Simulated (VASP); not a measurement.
# SmO5 (P6/mmm) in VASP: a series of runs

SmO5 is run at these levels: PBE; tasks: single point.

Program: VASP 6.6.1. These are calculated values, not measurements. Logs are shortened: lines on timing, memory, paths and dates and some standing lists are left out, and cuts for length are marked.

## Step 1: The cell of the first run

The structure is hexagonal, space group P6/mmm (No. 191). Conventional cell: a = 3.918 Å, b = 3.918 Å, c = 5.797 Å, α = 90.00°, β = 90.00°, γ = 120.00°. Sm (site symmetry 6/mmm) has 6 O at 2.26 Å within 3.0 Å. Within 3.2 Å of O (site symmetry -6m2) lie 9 O at 2.26 to 3.11 Å and 3 Sm at 2.26 Å. Within 2.6 Å of O (site symmetry mmm) lie 4 O at 1.96 Å.

The cell was built from a structure type or drawn by symmetry, and may not be a known phase.

## Step 2: Single point, PBE

INCAR

```
PREC = Accurate ; ENCUT = 600
EDIFF = 1E-6 ; ISMEAR = 0
SIGMA = 0.1 ; LREAL = False
LASPH = True ; NELM = 200
ALGO = Normal ; ISIF = 2
LWAVE = False ; LCHARG = False
GGA = PE ; NBANDS = 30
GGA_COMPAT = False ; LMAXMIX = 6
```

KPOINTS

```
regular mesh
0
Gamma
  12 12 8
```

POSCAR

```
SmO5
1.0
    3.9180477412      0.0000000000      0.0000000000
   -1.9590238706      3.3931288771      0.0000000000
    0.0000000000      0.0000000000      5.7969531662
Sm O
1 5
Direct
    0.0000000000      0.0000000000      0.0000000000
    0.3333333333      0.6666666667      0.0000000000
    0.6666666667      0.3333333333      0.0000000000
    0.5000000000      0.0000000000      0.5000000000
    0.5000000000      0.5000000000      0.5000000000
    0.0000000000      0.5000000000      0.5000000000
```

Potentials or basis: VASP PAW PBE potentials, release 64 (Sm_3, O), 4f in core.

Command:

```sh
> cat potpaw_PBE.64/Sm_3/POTCAR potpaw_PBE.64/O/POTCAR > POTCAR
> mpirun -np 1 vasp_std > vasp.out
```

OUTCAR:

```text
PREC = Accurate
   ENCUT = 600
   EDIFF = 1E-6
   ISMEAR = 0
   LREAL = False
   LASPH = True
   NELM = 200
   ISIF = 2
   GGA = PE

 ion  position               nearest neighbor table
   1  0.000  0.000  0.000-   2 2.26   3 2.26   2 2.26   3 2.26   3 2.26   2 2.26
   2  0.333  0.667  0.000-   1 2.26   1 2.26   1 2.26
   3  0.667  0.333  0.000-   1 2.26   1 2.26   1 2.26
   4  0.500  0.000  0.500-   5 1.96   6 1.96   5 1.96   6 1.96
   5  0.500  0.500  0.500-   4 1.96   4 1.96   6 1.96   6 1.96
   6  0.000  0.500  0.500-   4 1.96   4 1.96   5 1.96   5 1.96

  LATTYP: Found a hexagonal cell.
 ALAT       =     3.9180477412
 C/A-ratio  =     1.4795514371

  Lattice vectors:

 A1 = (   3.9180477412,   0.0000000000,   0.0000000000)
 A2 = (  -1.9590238706,   3.3931288771,   0.0000000000)
 A3 = (   0.0000000000,   0.0000000000,   5.7969531662)

Analysis of symmetry for initial positions (statically):
=====================================================================
 Subroutine PRICEL returns:
 Original cell was already a primitive cell.

 Routine SETGRP: Setting up the symmetry group for a
 hexagonal supercell.

 Subroutine GETGRP returns: Found 24 space group operations
 (whereof 24 operations were pure point group operations)
 out of a pool of 24 trial point group operations.

The static configuration has the point symmetry D_6h.

Analysis of symmetry for dynamics (positions and initial velocities):
=====================================================================
 Subroutine PRICEL returns:
 Original cell was already a primitive cell.

 Routine SETGRP: Setting up the symmetry group for a
 hexagonal supercell.

 Subroutine GETGRP returns: Found 24 space group operations
 (whereof 24 operations were pure point group operations)
 out of a pool of 24 trial point group operations.

The dynamic configuration has the point symmetry D_6h.

 Subroutine INISYM returns: Found 24 space group operations
 (whereof 24 operations are pure point group operations),
 and found     1 'primitive' translations

----------------------------------------------------------------------------------------

                                     Primitive cell

  volume of cell :      77.0673

  direct lattice vectors                    reciprocal lattice vectors
     3.918047741  0.000000000  0.000000000     0.255229151  0.147356619  0.000000000
    -1.959023871  3.393128877  0.000000000     0.000000000  0.294713238  0.000000000
     0.000000000  0.000000000  5.796953166     0.000000000  0.000000000  0.172504412

  length of vectors
     3.918047741  3.918047741  5.796953166     0.294713238  0.294713238  0.172504412

  position of ions in fractional coordinates (direct lattice)
     0.000000000  0.000000000  0.000000000
     0.333333333  0.666666667  0.000000000
     0.666666667  0.333333333  0.000000000
     0.500000000  0.000000000  0.500000000
     0.500000000  0.500000000  0.500000000
     1.000000000  0.500000000  0.500000000

  ion indices of the primitive-cell ions
   primitive index   ion index
                 1           1
                 2           2
                 3           3
                 4           4
                 5           5
                 6           6

----------------------------------------------------------------------------------------

 KPOINTS: regular mesh

Automatic generation of k-mesh.
 Grid dimensions read from file:
 generate k-points for:   12   12    8

 Generating k-lattice:

  Cartesian coordinates                     Fractional coordinates (reciprocal lattice)
     0.021269096  0.012279718  0.000000000     0.083333333  0.000000000  0.000000000
     0.000000000  0.024559437  0.000000000     0.000000000  0.083333333  0.000000000
     0.000000000  0.000000000  0.021563052     0.000000000  0.000000000  0.125000000

  Length of vectors
     0.024559437  0.024559437  0.021563052

  Shift w.r.t. Gamma in fractional coordinates (k-lattice)
     0.000000000  0.000000000  0.000000000

 Subroutine IBZKPT returns following result:
 ===========================================

 Found     95 irreducible k-points:

 Following reciprocal coordinates:
            Coordinates               Weight
  0.000000  0.000000  0.000000      1.000000
  0.083333 -0.000000  0.000000      6.000000
  0.166667 -0.000000  0.000000      6.000000
  0.250000 -0.000000  0.000000      6.000000
  0.333333 -0.000000  0.000000      6.000000
  0.416667  0.000000  0.000000      6.000000
[... 16 lines left out ...]
  0.250000 -0.000000  0.125000     12.000000
  0.333333 -0.000000  0.125000     12.000000
 [... further k-points ...]
   k-points           NKPTS =     95   k-points in BZ     NKDIM =     95   number of bands    NBANDS=     30
   number of dos      NEDOS =    301   number of ions     NIONS =      6
   total plane-waves  NPLWV =  49152
   dimension x,y,z NGX =    32 NGY =   32 NGZ =   48
   dimension x,y,z NGXF=    64 NGYF=   64 NGZF=   96
   ions per type =               1   5
   NGX,Y,Z   is equivalent  to a cutoff of  13.58, 13.58, 13.77 a.u.
   NGXF,Y,Z  is equivalent  to a cutoff of  27.16, 27.16, 27.53 a.u.
 SYSTEM =  unknown system
   PREC   = accura    normal or accurate (medium, high low for compatibility)
   ISTART =      0    job   : 0-new  1-cont  2-samecut
   ICHARG =      2    charge: 1-file 2-atom 10-const
   ISPIN  =      1    spin polarized calculation?
   LNONCOLLINEAR =      F non collinear calculations
   LSORBIT =      F    spin-orbit coupling
   LASPH  =      T    aspherical Exc in radial PAW
   ENCUT  =  600.0 eV  44.10 Ry    6.64 a.u.   7.83  7.83 11.58*2*pi/ulx,y,z
   NELM   =    200;   NELMIN=  2; NELMDL= -5     # of ELM steps
   EDIFF  = 0.1E-05   stopping-criterion for ELM
   LREAL  =      F    real-space projection
   EDIFFG = 0.1E-04   stopping-criterion for IOM
   NSW    =      0    number of steps for IOM
   IBRION =     -1    ionic relax: 0-MD 1-quasi-New 2-CG
   NFREE  =      0    steps in history (QN), initial steepest desc. (CG)
   ISIF   =      2    stress and relaxation
   ISYM   =      2    0-nonsym 1-usesym 2-fastsym
   POTIM  = 0.5000    time-step for ionic-motion
   TEBEG  =    0.0;   TEEND  =   0.0 temperature during run
   PSTRESS=    0.0 pullay stress
   NELECT =      41.0000    total number of electrons
   NUPDOWN=      -1.0000    fix difference up-down
   EMIN   =  10.00;   EMAX   =-10.00  energy-range for DOS
   EFERMI =   0.00;   METHOD = LEGACY
   ISMEAR =     0;   SIGMA  =   0.10  broadening in eV -4-tet -1-fermi 0-gaus
   EFERMI_NEDOS =   21; number of points for ismear=-14 and -15
   IALGO  =     38    algorithm
   IMIX   =      4    mixing-type and parameters
     AMIX     =   0.40;   BMIX     =  1.00
     AMIX_MAG =   1.60;   BMIX_MAG =  1.00
  volume/ion in A,a.u.               =      12.84        86.68
  Fermi-wavevector in a.u.,A,eV,Ry     =   1.326517  2.506754 23.941456  1.759647
  Thomas-Fermi vector in A             =   2.455898
   LORBIT       =      0    0 simple, 1 ext, 2 COOP (PROOUT), +10 PAW based schemes
   GGA     = PE    functional components
   LHFCALC =     F    Hartree Fock is set to
   AEXX    =    0.0000 exact exchange contribution
   IVDW    =     0    specifies the selected vdW correction
   LEPSILON=     F    determine dielectric tensor
   LRPA    =     F    only Hartree local field effects (RPA)
 non-spin polarized calculation
 Gauss-broadening in eV      SIGMA  =   0.10
  energy-cutoff  :      600.00
  volume of cell :       77.07
 maximum number of plane-waves:      2602
 NGX is ok and might be reduce to    32
   NGX = 15   NGY = 15   NGZ = 23

 number of electron      40.9999997 magnetization

 Free energy of the ion-electron system (eV)
  ---------------------------------------------------
  ext. energy  EPLUGINS =         0.00000000
  ---------------------------------------------------
  free energy    TOTEN  =       -30.23895429 eV

  energy without entropy =      -30.17498855  energy(sigma->0) =      -30.20697142

 E-fermi :   0.5509     XC(G=0): -10.1453

 val. band max:        0.5506997926   @ k =   0.3333   0.1667   0.5000
 cond. band min:       0.5532502272   @ k =   0.0000   0.0000   0.1250
 fundamental gap:      0.0025504346
 Fermi energy:         0.5509430877

 k-point     1 :       0.0000    0.0000    0.0000
  band No.  band energies     occupation
      1     -38.2607      2.00000
      2     -19.1140      2.00000
      3     -17.8377      2.00000
      4     -17.6110      2.00000
      5     -17.6110      2.00000
      6     -17.1401      2.00000
[... 22 lines left out ...]
     29      12.2917      0.00000
     30      12.7276      0.00000

 k-point     2 :       0.0833   -0.0000    0.0000
  band No.  band energies     occupation
      1     -38.2571      2.00000
      2     -19.0693      2.00000
      3     -18.1111      2.00000
      4     -17.8329      2.00000
      5     -17.6259      2.00000
      6     -16.5760      2.00000
[... 22 lines left out ...]
     29      12.2626      0.00000
     30      12.5339      0.00000

 k-point     3 :       0.1667   -0.0000    0.0000
  band No.  band energies     occupation
      1     -38.2474      2.00000
      2     -18.9714      2.00000
      3     -18.6554      2.00000
      4     -17.8198      2.00000
      5     -17.6661      2.00000
      6     -15.8631      2.00000
[... 22 lines left out ...]
     29      11.9718      0.00000
     30      12.1768      0.00000

 k-point     4 :       0.2500   -0.0000    0.0000
  band No.  band energies     occupation
      1     -38.2341      2.00000
      2     -19.2438      2.00000
      3     -18.6368      2.00000
      4     -17.8020      2.00000
      5     -17.7200      2.00000
      6     -15.5697      2.00000
[... 616 lines left out ...]
     29      11.9393      0.00000
     30      12.1057      0.00000

 k-point    23 :       0.2500   -0.0000    0.1250
  band No.  band energies     occupation
      1     -38.2341      2.00000
      2     -19.2398      2.00000
      3     -18.6473      2.00000
      4     -17.7951      2.00000
      5     -17.7199      2.00000
      6     -15.5672      2.00000
[... 22 lines left out ...]
     29      11.3332      0.00000
     30      11.7977      0.00000

 k-point    24 :       0.3333   -0.0000    0.1250
  band No.  band energies     occupation
      1     -38.2207      2.00000
      2     -19.5896      2.00000
      3     -18.3535      2.00000
      4     -17.7779      2.00000
      5     -17.7726      2.00000
      6     -15.8443      2.00000
[... 22 lines left out ...]
     29      11.3245      0.00000
     30      11.3484      0.00000

 [... further k-points ...]
[... 5 lines left out ...]
  --------------------------------------------------------------------------------------
  -------------------------------------------------------------------------------------
  Total        0.5155653      0.5155653     -0.1225218      0.0000000      0.0000000     -0.0000000
  in kB       10.7182623     10.7182623     -2.5471480      0.0000000      0.0000000     -0.0000000
  external PRESSURE =       6.2964589 kB  Pullay stress =       0.0000000 kB

 VOLUME and BASIS-vectors are now :
 -----------------------------------------------------------------------------
  energy-cutoff  :      600.00
  volume of cell :       77.07
      direct lattice vectors                 reciprocal lattice vectors
     3.918047741  0.000000000  0.000000000     0.255229151  0.147356619  0.000000000
    -1.959023871  3.393128877  0.000000000     0.000000000  0.294713238  0.000000000
     0.000000000  0.000000000  5.796953166     0.000000000  0.000000000  0.172504412

 POSITION                                       TOTAL-FORCE (eV/Angst)
 -----------------------------------------------------------------------------------
      0.00000      0.00000      0.00000        -0.000000      0.000000      0.000000
     -0.00000      2.26209      0.00000         0.000000     -0.000000      0.000000
      1.95902      1.13104      0.00000         0.000000      0.000000      0.000000
      1.95902      0.00000      2.89848        -0.000000      0.000000      0.000000
      0.97951      1.69656      2.89848        -0.000000      0.000000      0.000000
     -0.97951      1.69656      2.89848        -0.000000      0.000000      0.000000
 -----------------------------------------------------------------------------------
    total drift:                               -0.000000      0.000000     -0.000000

  FREE ENERGIE OF THE ION-ELECTRON SYSTEM (eV)
  ---------------------------------------------------
  free  energy   TOTEN  =       -30.2389542948 eV

  energy  without entropy=      -30.1749885517  energy(sigma->0) =      -30.20697142
```

It took 2.4 min on 1 thread of Intel Xeon 6975P-C (Granite Rapids), shared host; peak memory 0.36 GiB.

What came out:

* Free energy: -30.2390 eV
* Pressure: 0.6 GPa
* Band gap on the k mesh: zero (an odd number of electrons rules out a gap without spin polarisation)

Stress tensor (GPa, compression positive):
```
 1.07  0.00  0.00
 0.00  1.07  0.00
 0.00  0.00 -0.25
```

Caveat: spin-orbit coupling is left out, which moves the levels of the heavy elements; the 4f electrons are frozen in the core, so they carry no moment and show no levels; an odd number of electrons without spin polarisation forces a metal; a magnetic or distorted state may lie lower; the run has no spin polarisation. Spin polarisation is off, so any magnetic state and its effect on volume and gap are missing.

## Step 3: Single point, PBE

INCAR

```
SYSTEM = SmO5
PREC = Accurate
ENCUT = 600
EDIFF = 1E-6
ISMEAR = 0
SIGMA = 0.1
LREAL = .False.
LASPH = .True.
NELM = 200
ALGO = Normal
ISIF = 2
LWAVE = .False.
LCHARG = .False.
GGA = PE
NBANDS = 30
GGA_COMPAT = .False.
LMAXMIX = 6
```

KPOINTS

```
regular mesh
0
Gamma
  12 12 8
  0 0 0
```

POSCAR is that of step 2.

Potentials or basis: VASP PAW PBE potentials, release 64 (Sm_3, O), 4f in core.

Command:

```sh
> cat potpaw_PBE.64/Sm_3/POTCAR potpaw_PBE.64/O/POTCAR > POTCAR
> mpirun -np 1 vasp_std > vasp.out
```

Wall time 2.3 min (1 thread of Intel Xeon 6975P-C (Granite Rapids), shared host); peak memory 0.35 GiB.

Results (log left out):

```
Free energy            : -30.2390 eV
Pressure               : 0.6 GPa
Band gap on the k mesh : zero (an odd number of electrons rules out a gap without spin polarisation)
```

Stress tensor (GPa, compression positive):
```
 1.07  0.00  0.00
 0.00  1.07  0.00
 0.00  0.00 -0.25
```

Levels at points of the mesh, in eV from the Fermi level:
```tsv
k point	band 17	band 18	band 19	band 20	band 21	band 22	band 23	band 24	band 25	band 26
(0.00, 0.00, 0.00)	-0.09	0.00	0.00	0.89	0.89	2.42	3.44	3.44	4.30	6.06
(0.50, 0.00, 0.00)	-1.12	-0.97	-0.86	-0.59	-0.49	-0.37	-0.15	3.22	5.60	5.69
(0.00, 0.00, 0.50)	-0.06	0.04	0.04	0.89	0.89	2.42	3.43	3.43	5.72	6.22
(0.50, 0.00, 0.50)	-1.14	-0.95	-0.88	-0.84	-0.61	-0.48	-0.04	3.23	5.59	5.74
```

Caveat: spin-orbit coupling is left out, which moves the levels of the heavy elements; the 4f electrons are frozen in the core, so they carry no moment and show no levels; an odd number of electrons without spin polarisation forces a metal; a magnetic or distorted state may lie lower; the run has no spin polarisation. With open d or f shells a metallic result of PBE can be an artefact of self-interaction; +U or a hybrid may open a gap.
